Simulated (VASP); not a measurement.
# BaSbPb (P1) in VASP: notebook

The runs below take BaSbPb through single point, with PBEsol.

Everything below comes from runs of VASP 6.6.1. Logs are shortened: lines on timing, memory, paths and dates and some standing lists are left out, and cuts for length are marked.

### Step 1. The cell of the first run

The typed cell holds 6 atoms: a = 5.032 Å, b = 5.032 Å, c = 10.191 Å, α = 90.00°, β = 90.00°, γ = 120.00°.

### Step 2. Single point, PBEsol

INCAR

```
SYSTEM = BaSbPb
PREC     = Accurate       ! precision mode
ENCUT    = 400            ! plane-wave cutoff, eV
EDIFF    = 1E-6           ! SCF threshold, eV
ISMEAR   = -1             ! smearing method
SIGMA    = 0.1            ! smearing width, eV
LREAL    = .FALSE.        ! projectors in reciprocal space
LASPH    = .TRUE.         ! aspherical terms in the spheres
NELM     = 120            ! most SCF steps
ALGO     = Normal         ! electronic algorithm
ISIF     = 2              ! what is computed and relaxed
LWAVE    = .FALSE.        ! write WAVECAR
LCHARG   = .TRUE.         ! write CHGCAR
GGA      = PS             ! functional
LELF     = .TRUE.         ! ELF
LVHAR    = .TRUE.       
NBANDS   = 38             ! bands
GGA_COMPAT= .FALSE.
```

KPOINTS

```
regular mesh
0
G
  3 3 2
  0 0 0
```

POSCAR

```
BaSbPb
1.0
    5.0324040000      0.0000000000      0.0000000000
   -2.5162020000      4.3581920000      0.0000000000
    0.0000000000      0.0000000000     10.1905920000
Sb Pb Ba
2 2 2
Direct
    0.3157690117      0.6481885149      0.7531527118
    0.6643670612      0.3304982892      0.2501695682
    0.3365831817      0.6679132080      0.2514664506
    0.6662494710      0.3338104425      0.7491151643
    0.0041444284     -0.0011289085     -0.0005509984
    0.0048744509      0.0135482787      0.5016468131
```

Potentials or basis: VASP PAW PBE potentials, release 64 (Sb, Pb_d, Ba_sv).

Launch:

```console
cat potpaw_PBE.64/Sb/POTCAR potpaw_PBE.64/Pb_d/POTCAR potpaw_PBE.64/Ba_sv/POTCAR > POTCAR
mpirun -np 1 vasp_std > vasp.out
```

OUTCAR:

```text
SYSTEM = BaSbPb
   PREC = Accurate
   ENCUT = 400
   EDIFF = 1E-6
   ISMEAR = -1
   LREAL = .FALSE.
   LASPH = .TRUE.
   NELM = 120
   ISIF = 2
   GGA = PS

 ion  position               nearest neighbor table
   1  0.316  0.648  0.753-   4 2.83   4 2.90   4 2.99   6 3.77   5 3.78   5 3.83   6 3.91   5 3.91
                             6 3.95
   2  0.664  0.330  0.250-   3 2.89   3 2.90   3 2.93   6 3.84   5 3.85   6 3.85   5 3.87   5 3.88
                             6 3.93
   3  0.337  0.668  0.251-   2 2.89   2 2.90   2 2.93   6 3.83   5 3.87   6 3.87   5 3.88   5 3.89
                             6 3.90
   4  0.666  0.334  0.749-   1 2.83   1 2.90   1 2.99   6 3.82   6 3.83   5 3.85   5 3.86   5 3.89
                             6 3.89
   5  0.004  0.999  0.999-   1 3.78   1 3.83   2 3.85   4 3.85   4 3.86   3 3.87   2 3.87   3 3.88
                             2 3.88   3 3.89   4 3.89   1 3.91
   6  0.005  0.014  0.502-   1 3.77   4 3.82   3 3.83   4 3.83   2 3.84   2 3.85   3 3.87   4 3.89
                             3 3.90   1 3.91   2 3.93   1 3.95

  LATTYP: Found a hexagonal cell.
 ALAT       =     5.0324040000
 C/A-ratio  =     2.0249948136

  Lattice vectors:

 A1 = (   5.0324040000,   0.0000000000,   0.0000000000)
 A2 = (  -2.5162020000,   4.3581920000,   0.0000000000)
 A3 = (   0.0000000000,   0.0000000000,  10.1905920000)

Analysis of symmetry for initial positions (statically):
=====================================================================
 Subroutine PRICEL returns:
 Original cell was already a primitive cell.

 Routine SETGRP: Setting up the symmetry group for a
 hexagonal supercell.

 Subroutine GETGRP returns: Found  1 space group operations
 (whereof  1 operations were pure point group operations)
 out of a pool of 24 trial point group operations.

The static configuration has the point symmetry C_1 .

Analysis of symmetry for dynamics (positions and initial velocities):
=====================================================================
 Subroutine PRICEL returns:
 Original cell was already a primitive cell.

 Routine SETGRP: Setting up the symmetry group for a
 hexagonal supercell.

 Subroutine GETGRP returns: Found  1 space group operations
 (whereof  1 operations were pure point group operations)
 out of a pool of 24 trial point group operations.

The dynamic configuration has the point symmetry C_1 .

 Subroutine INISYM returns: Found  1 space group operations
 (whereof  1 operations are pure point group operations),
 and found     1 'primitive' translations

----------------------------------------------------------------------------------------

                                     Primitive cell

  volume of cell :     223.5019

  direct lattice vectors                    reciprocal lattice vectors
     5.032404000  0.000000000  0.000000000     0.198712186  0.114726474  0.000000000
    -2.516202000  4.358192000  0.000000000     0.000000000  0.229452947  0.000000000
     0.000000000  0.000000000 10.190592000     0.000000000  0.000000000  0.098129726

  length of vectors
     5.032404000  5.032405987 10.190592000     0.229453038  0.229452947  0.098129726

  position of ions in fractional coordinates (direct lattice)
     0.315769012  0.648188515  0.753152712
     0.664367061  0.330498289  0.250169568
     0.336583182  0.667913208  0.251466451
     0.666249471  0.333810443  0.749115164
     0.004144428  0.998871091  0.999449002
     0.004874451  0.013548279  0.501646813

  ion indices of the primitive-cell ions
   primitive index   ion index
                 1           1
                 2           2
                 3           3
                 4           4
                 5           5
                 6           6

----------------------------------------------------------------------------------------

 KPOINTS: regular mesh

Automatic generation of k-mesh.
 Grid dimensions read from file:
 generate k-points for:    3    3    2

 Generating k-lattice:

  Cartesian coordinates                     Fractional coordinates (reciprocal lattice)
     0.066237395  0.038242158  0.000000000     0.333333333 -0.000000000  0.000000000
     0.000000000  0.076484316  0.000000000     0.000000000  0.333333333  0.000000000
     0.000000000  0.000000000  0.049064863     0.000000000  0.000000000  0.500000000

  Length of vectors
     0.076484346  0.076484316  0.049064863

  Shift w.r.t. Gamma in fractional coordinates (k-lattice)
     0.000000000  0.000000000  0.000000000

 Subroutine IBZKPT returns following result:
 ===========================================

 Found     10 irreducible k-points:

 Following reciprocal coordinates:
            Coordinates               Weight
  0.000000  0.000000  0.000000      1.000000
  0.333333  0.000000  0.000000      2.000000
  0.000000  0.333333  0.000000      2.000000
 -0.333333  0.333333  0.000000      2.000000
  0.333333  0.333333  0.000000      2.000000
  0.000000  0.000000  0.500000      1.000000
  0.333333  0.000000  0.500000      2.000000
  0.000000  0.333333  0.500000      2.000000
 -0.333333  0.333333  0.500000      2.000000
  0.333333  0.333333  0.500000      2.000000
   k-points           NKPTS =     10   k-points in BZ     NKDIM =     10   number of bands    NBANDS=     38
   number of dos      NEDOS =    301   number of ions     NIONS =      6
   total plane-waves  NPLWV =  90720
   dimension x,y,z NGX =    36 NGY =   36 NGZ =   70
   dimension x,y,z NGXF=    72 NGYF=   72 NGZF=  140
   ions per type =               2   2   2
   NGX,Y,Z   is equivalent  to a cutoff of  11.89, 11.89, 11.42 a.u.
   NGXF,Y,Z  is equivalent  to a cutoff of  23.79, 23.79, 22.84 a.u.
 SYSTEM =  BaSbPb
   PREC   = accura    normal or accurate (medium, high low for compatibility)
   ISTART =      0    job   : 0-new  1-cont  2-samecut
   ICHARG =      2    charge: 1-file 2-atom 10-const
   ISPIN  =      1    spin polarized calculation?
   LNONCOLLINEAR =      F non collinear calculations
   LSORBIT =      F    spin-orbit coupling
   LASPH  =      T    aspherical Exc in radial PAW
   ENCUT  =  400.0 eV  29.40 Ry    5.42 a.u.   8.21  8.21 16.62*2*pi/ulx,y,z
   NELM   =    120;   NELMIN=  2; NELMDL= -5     # of ELM steps
   EDIFF  = 0.1E-05   stopping-criterion for ELM
   LREAL  =      F    real-space projection
   EDIFFG = 0.1E-04   stopping-criterion for IOM
   NSW    =      0    number of steps for IOM
   IBRION =     -1    ionic relax: 0-MD 1-quasi-New 2-CG
   NFREE  =      0    steps in history (QN), initial steepest desc. (CG)
   ISIF   =      2    stress and relaxation
   ISYM   =      2    0-nonsym 1-usesym 2-fastsym
   POTIM  = 0.5000    time-step for ionic-motion
   TEBEG  =    0.0;   TEEND  =   0.0 temperature during run
   PSTRESS=    0.0 pullay stress
   NELECT =      58.0000    total number of electrons
   NUPDOWN=      -1.0000    fix difference up-down
   EMIN   =  10.00;   EMAX   =-10.00  energy-range for DOS
   EFERMI =   0.00;   METHOD = LEGACY
   ISMEAR =    -1;   SIGMA  =   0.10  broadening in eV -4-tet -1-fermi 0-gaus
   EFERMI_NEDOS =   21; number of points for ismear=-14 and -15
   IALGO  =     38    algorithm
   IMIX   =      4    mixing-type and parameters
     AMIX     =   0.40;   BMIX     =  1.00
     AMIX_MAG =   1.60;   BMIX_MAG =  1.00
  volume/ion in A,a.u.               =      37.25       251.38
  Fermi-wavevector in a.u.,A,eV,Ry     =   1.044216  1.973282 14.835621  1.090387
  Thomas-Fermi vector in A             =   2.178959
   LORBIT       =      0    0 simple, 1 ext, 2 COOP (PROOUT), +10 PAW based schemes
   GGA     = PS    functional components
   LHFCALC =     F    Hartree Fock is set to
   AEXX    =    0.0000 exact exchange contribution
   IVDW    =     0    specifies the selected vdW correction
   LEPSILON=     F    determine dielectric tensor
   LRPA    =     F    only Hartree local field effects (RPA)
 non-spin polarized calculation
  energy-cutoff  :      400.00
  volume of cell :      223.50
 maximum number of plane-waves:      4080
 NGX is ok and might be reduce to    36
   NGX = 17   NGY = 17   NGZ = 33

 number of electron      57.9999998 magnetization

 Free energy of the ion-electron system (eV)
  ---------------------------------------------------
  ext. energy  EPLUGINS =         0.00000000
  ---------------------------------------------------
  free energy    TOTEN  =       -25.14707256 eV

  energy without entropy =      -25.09493473  energy(sigma->0) =      -25.12100364

 E-fermi :   4.7377     XC(G=0):  -9.1024

 val. band max:        4.4991023915   @ k =   0.0000   0.3333   0.5000
 cond. band min:       4.7861492567   @ k =   0.0000   0.0000   0.0000
 fundamental gap:      0.2870468653
 Fermi energy:         4.7377108850

 k-point     1 :       0.0000    0.0000    0.0000
  band No.  band energies     occupation
      1     -23.6787      2.00000
      2     -23.6628      2.00000
      3     -12.2363      2.00000
      4     -12.2244      2.00000
      5     -12.2181      2.00000
      6     -12.2157      2.00000
[... 30 lines left out ...]
     37       6.7859      0.00000
     38       7.2495      0.00000

 k-point     2 :       0.3333    0.0000    0.0000
  band No.  band energies     occupation
      1     -23.6742      2.00000
      2     -23.6584      2.00000
      3     -12.2423      2.00000
      4     -12.2277      2.00000
      5     -12.2057      2.00000
      6     -12.2020      2.00000
[... 30 lines left out ...]
     37       7.6862      0.00000
     38       7.6987      0.00000

 k-point     3 :       0.0000    0.3333    0.0000
  band No.  band energies     occupation
      1     -23.6741      2.00000
      2     -23.6583      2.00000
      3     -12.2432      2.00000
      4     -12.2278      2.00000
      5     -12.2156      2.00000
      6     -12.1991      2.00000
[... 30 lines left out ...]
     37       7.6638      0.00000
[... 207 lines left out ...]
 k-point     9 :      -0.3333    0.3333    0.5000
  band No.  band energies     occupation
      1     -23.6740      2.00000
      2     -23.6585      2.00000
      3     -12.2402      2.00000
      4     -12.2278      2.00000
      5     -12.2118      2.00000
      6     -12.2000      2.00000
[... 30 lines left out ...]
     37       8.3790      0.00000
     38       8.4312      0.00000

 k-point    10 :       0.3333    0.3333    0.5000
  band No.  band energies     occupation
      1     -23.6718      2.00000
      2     -23.6562      2.00000
      3     -12.2423      2.00000
      4     -12.2290      2.00000
      5     -12.2053      2.00000
      6     -12.1945      2.00000
[... 30 lines left out ...]
     37       7.7265      0.00000
     38       7.7604      0.00000

------------------------ aborting loop because EDIFF is reached ----------------------------------------

  FORCE on cell =-STRESS in cart. coord.  units (eV):
  Direction    XX          YY          ZZ          XY          YZ          ZX
  --------------------------------------------------------------------------------------
  -------------------------------------------------------------------------------------
  Total        1.9412484      1.2869193     -2.3736365      0.1579845      0.0187920      0.0002575
  in kB       13.9158720      9.2253024    -17.0154531      1.1325145      0.1347105      0.0018456
  external PRESSURE =       2.0419071 kB  Pullay stress =       0.0000000 kB

 VOLUME and BASIS-vectors are now :
 -----------------------------------------------------------------------------
  energy-cutoff  :      400.00
  volume of cell :      223.50
      direct lattice vectors                 reciprocal lattice vectors
     5.032404000  0.000000000  0.000000000     0.198712186  0.114726474  0.000000000
    -2.516202000  4.358192000  0.000000000     0.000000000  0.229452947  0.000000000
     0.000000000  0.000000000 10.190592000     0.000000000  0.000000000  0.098129726

 POSITION                                       TOTAL-FORCE (eV/Angst)
 -----------------------------------------------------------------------------------
     -0.04190      2.82493      7.67507         0.317036      0.567674      0.030053
      2.51176      1.44038      2.54938         0.125071      0.147509     -0.017920
      0.01322      2.91089      2.56259        -0.124627     -0.110140      0.005463
      2.51290      1.45481      7.63393        -0.292229     -0.488611     -0.041158
     -2.49251      4.35327     10.18498        -0.034818     -0.020159      0.051513
     -0.00956      0.05905      5.11208         0.009566     -0.096273     -0.027951
 -----------------------------------------------------------------------------------
    total drift:                                0.000210      0.000084     -0.000095

  FREE ENERGIE OF THE ION-ELECTRON SYSTEM (eV)
  ---------------------------------------------------
  free  energy   TOTEN  =       -25.1470725591 eV

  energy  without entropy=      -25.0949347277  energy(sigma->0) =      -25.12100364
```

It took 76 s on 1 thread of Intel Xeon (Emerald Rapids), shared host; peak memory 0.31 GiB.

Results:

```
Free energy            : -25.1471 eV
Pressure               : 0.2 GPa
Largest force          : 0.651 eV/Å
Band gap on the k mesh : zero (bands 29 and 30 overlap by 0.97 eV)
```

Forces in eV/Å, atoms in the order of the input:
```
Sb   0.317  0.568  0.030
Sb   0.125  0.148 -0.018
Pb  -0.125 -0.110  0.005
Pb  -0.292 -0.489 -0.041
Ba  -0.035 -0.020  0.052
Ba   0.010 -0.096 -0.028
```

Stress tensor (GPa, compression positive):
```
 1.39  0.11  0.00
 0.11  0.92  0.01
 0.00  0.01 -1.70
```

Caveat: the k points lie up to 0.48 Å⁻¹ apart, too coarse for converged energies and pressures of a metal; the PAW data sets were made with another functional, which shifts forces and pressure a little; spin-orbit coupling is left out, which moves the levels of the heavy elements.

### Step 3. Single point, PBEsol

INCAR

```
ALGO = Normal ; EDIFF = 1E-6
ENCUT = 400 ; GGA = PS
GGA_COMPAT = False ; ISIF = 2
ISMEAR = -1 ; LASPH = True
LCHARG = False ; LREAL = False
LWAVE = False ; NBANDS = 38
NELM = 120 ; PREC = Accurate
SIGMA = 0.1
```

KPOINTS

```
k-points
0
Gamma
  3 3 2
```

POSCAR

```
BaSbPb
1.0
    5.0324040000      0.0000000000      0.0000000000
   -2.5162020000      4.3581920000      0.0000000000
    0.0000000000      0.0000000000     10.1905920000
Sb Pb Ba
2 2 2
Direct
    0.3041722191      0.6355493287      0.7592516706
    0.6575623358      0.3307812047      0.2485465025
    0.3378226127      0.6689108695      0.2542993577
    0.6672150628      0.3337370176      0.7484888022
    0.0107639316     -0.0014106767     -0.0009664797
    0.0054850667      0.0249908678      0.5058037845
```

Potentials or basis: VASP PAW PBE potentials, release 64 (Sb, Pb_d, Ba_sv).

Launch:

```console
cat potpaw_PBE.64/Sb/POTCAR potpaw_PBE.64/Pb_d/POTCAR potpaw_PBE.64/Ba_sv/POTCAR > POTCAR
mpirun -np 1 vasp_std > vasp.out
```

Run time: 67 s. Hardware: 1 thread of Intel Xeon 8481C, shared host; peak memory 0.3 GiB.

It converged, with:

```
Free energy            : -25.0737 eV
Pressure               : 0.4 GPa
Largest force          : 1.110 eV/Å
Band gap on the k mesh : zero (bands 29 and 30 overlap by 0.95 eV)
```

Forces in eV/Å, atoms in the order of the input:
```
Sb   0.623  0.915  0.080
Sb   0.400  0.158 -0.033
Pb  -0.377 -0.095  0.052
Pb  -0.592 -0.753 -0.111
Ba  -0.094 -0.053  0.124
Ba   0.039 -0.172 -0.112
```

Stress tensor (GPa, compression positive):
```
 1.79  0.12  0.00
 0.12  1.00  0.05
 0.00  0.05 -1.66
```

Levels at points of the mesh, in eV from the Fermi level:
```tsv
k point	band 27	band 28	band 29	band 30	band 31	band 32
(0.00, 0.00, 0.00)	-2.00	-1.99	-0.02	0.13	0.26	1.33
(0.00, 0.00, 0.50)	-2.22	-2.07	0.23	0.53	0.77	0.88
```

Caveat: the k points lie up to 0.48 Å⁻¹ apart, too coarse for converged energies and pressures of a metal; the PAW data sets were made with another functional, which shifts forces and pressure a little; spin-orbit coupling is left out, which moves the levels of the heavy elements.

The gap in the log of VASP goes by the Fermi energy; the results here count the filled bands.